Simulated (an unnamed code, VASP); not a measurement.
**C in VASP and in the unnamed code**

INCAR

```
SYSTEM = C
PREC = Accurate
ENCUT = 1300
EDIFF = 1E-6
ISMEAR = 0
SIGMA = 0.05
LREAL = .FALSE.
LASPH = .TRUE.
NELM = 120
ALGO = Normal
ISIF = 2
LWAVE = .FALSE.
LCHARG = .TRUE.
GGA = CA
LELF = .TRUE.
LVHAR = .TRUE.
NBANDS = 26
GGA_COMPAT = .FALSE.
```

The input KPOINTS:

```
regular mesh
0
G
  8 8 8
  0 0 0
```

POSCAR

```
C
1.0
   -2.3380863495      2.3380863495      2.4827102475
    2.3380863495     -2.3380863495      2.4827102475
    2.3380863495      2.3380863495     -2.4827102475
C
8
Direct
    0.3254710859      0.0000000000      0.0000000000
    0.6745289141      0.6745289141      0.6745289141
    0.0000000000      0.3254710859      0.0000000000
    0.0000000000      0.0000000000      0.3254710859
    0.0000000000      0.6745289141      0.0000000000
    0.3254710859      0.3254710859      0.3254710859
    0.6745289141      0.0000000000      0.0000000000
    0.0000000000      0.0000000000      0.6745289141
```

Input for the unnamed code:

```yaml
crystal:
  lattice:
    - [-2.3380863495, 2.3380863495, 2.4827102475]
    - [2.3380863495, -2.3380863495, 2.4827102475]
    - [2.3380863495, 2.3380863495, -2.4827102475]
  atoms:
    - { symbol: C, position: [0.3254710859, 0.0, 0.0] }
    - { symbol: C, position: [0.6745289141, 0.6745289141, 0.6745289141] }
    - { symbol: C, position: [0.0, 0.3254710859, 0.0] }
    - { symbol: C, position: [0.0, 0.0, 0.3254710859] }
    - { symbol: C, position: [0.0, 0.6745289141, 0.0] }
    - { symbol: C, position: [0.3254710859, 0.3254710859, 0.3254710859] }
    - { symbol: C, position: [0.6745289141, 0.0, 0.0] }
    - { symbol: C, position: [0.0, 0.0, 0.6745289141] }
basis:
  ecutwfc: 420
kpoints:
  mp_grid: { grid: [8, 8, 8] }
hamiltonian:
  xc: lda
scf:
  occupations: { method: gaussian, width: 0.05 }
output:
  forces: true
  stress: true
  eigenvalues: true
```

Change from the starting cell: strain -0.030 along x and y, +0.030 along z, atoms carried along.

Alike in both runs: task single point; functional LDA; k mesh 8 × 8 × 8; occupations gaussian, width 0.05 eV; no spin polarisation.

|  | VASP | unnamed code |
| --- | --- | --- |
| version | VASP 6.6.1 | unnamed code |
| potentials or method | VASP PAW LDA potentials, release 64 (C_h) | scalar-relativistic, plane waves, PAW |
| plane-wave cutoff (eV) | 1300 | 420 |
| valence electrons in the cell | 32 | 32 |

```csv
,VASP,unnamed code,unnamed code less VASP
gap on the k mesh at the Fermi level (eV),1.99,2.00,+0.007
least direct gap on the mesh (eV),2.30,2.31,+0.004
pressure (GPa),13.3,12.6,-0.73
"traceless stress, the component that is largest in VASP (GPa)",-24.37,-24.32,+0.057
rms of the force components (eV/Å),0.759,0.748,-0.0108
```

LDA's correlation is that of Perdew and Zunger in VASP and of Perdew and Wang (1992) in the unnamed code. Atom by atom the forces differ by 0.024 eV/Å (rms over components).

Cost of the runs:

- unnamed code: 0.73 s of wall time on 2 threads of an AMD EPYC 9R45 (Zen 5), started by `dft run input.yaml --threads 2 --pin off --max-ram 5120MiB --backend cpu --events-out ev --progress --plain --runs-dir out`.

Each run was timed once on a host shared with other jobs, which can slow it. A time includes anything else that the run computed. The unnamed code was a development build. These times show the scale of the cost.
